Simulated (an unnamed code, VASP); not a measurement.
One calculation of MgCd2O3, two programs

```xyz
12
Lattice="5.3190 -3.0716 0.0000 5.3190 3.0716 0.0000 0.0000 0.0000 5.5514" Properties=species:S:1:pos:R:3 pbc="T T T"
Mg    5.3190    2.0802   -0.0215
Mg    5.3190   -2.0802    2.7542
Cd    3.5912    1.0596    2.7978
Cd    7.0468    1.0596    2.7978
Cd    7.0468   -1.0596    0.0221
Cd    3.5912   -1.0596    0.0221
O     3.6853    1.0979    0.5471
O     6.9527    1.0979    0.5471
O     5.3190    2.2385    3.5463
O     3.6853   -1.0979    3.3228
O     6.9527   -1.0979    3.3228
O     5.3190   -2.2385    0.7706
```

Alike in both runs: functional PBE; k mesh 2 × 2 × 2; occupations gaussian, width 0.15 eV; no spin polarisation.

The unnamed code relaxed the structure, and its values are those at the end. VASP's run is a single point on that final structure, the one shown.

|  | VASP | unnamed code |
| --- | --- | --- |
| version | VASP 6.6.1 | unnamed code |
| potentials or method | VASP PAW PBE potentials, release 64 (Mg_sv, Cd_sv_GW, O) | scalar-relativistic, plane waves, PAW |
| plane-wave cutoff (eV) | 840 | 420 |
| valence electrons in the cell | 136 | 136 |

The unnamed code gave:

```
gap on the k mesh at the Fermi level (eV) : 0.84
least direct gap on the mesh (eV)         : 0.84
pressure (GPa)                            : -0.1
rms of the force components (eV/Å)        : 0.009
```

Question: Estimate VASP's values.

Answer: gap on the k mesh at the Fermi level (eV): 0.84; least direct gap on the mesh (eV): 0.84; pressure (GPa): -0.2; rms of the force components (eV/Å): 0.013.

The functional is the same, so the differences come from potentials, cutoffs and numerics.

The k mesh is coarse, so the values compare programs but aren't converged.

Cost of the runs:

- unnamed code: 58 s of wall time on 1 thread of an Intel Xeon at 2.5 GHz (Skylake/Cascade Lake), started by `dft run input.yaml --threads 1 --pin off --max-ram 2560MiB --backend cpu --events-out ev --progress --plain --runs-dir out`.

Each time is that of a single run on a shared host, so it is rough. The unnamed code's time covers its whole relaxation, of 6 steps. The unnamed code was a development build.
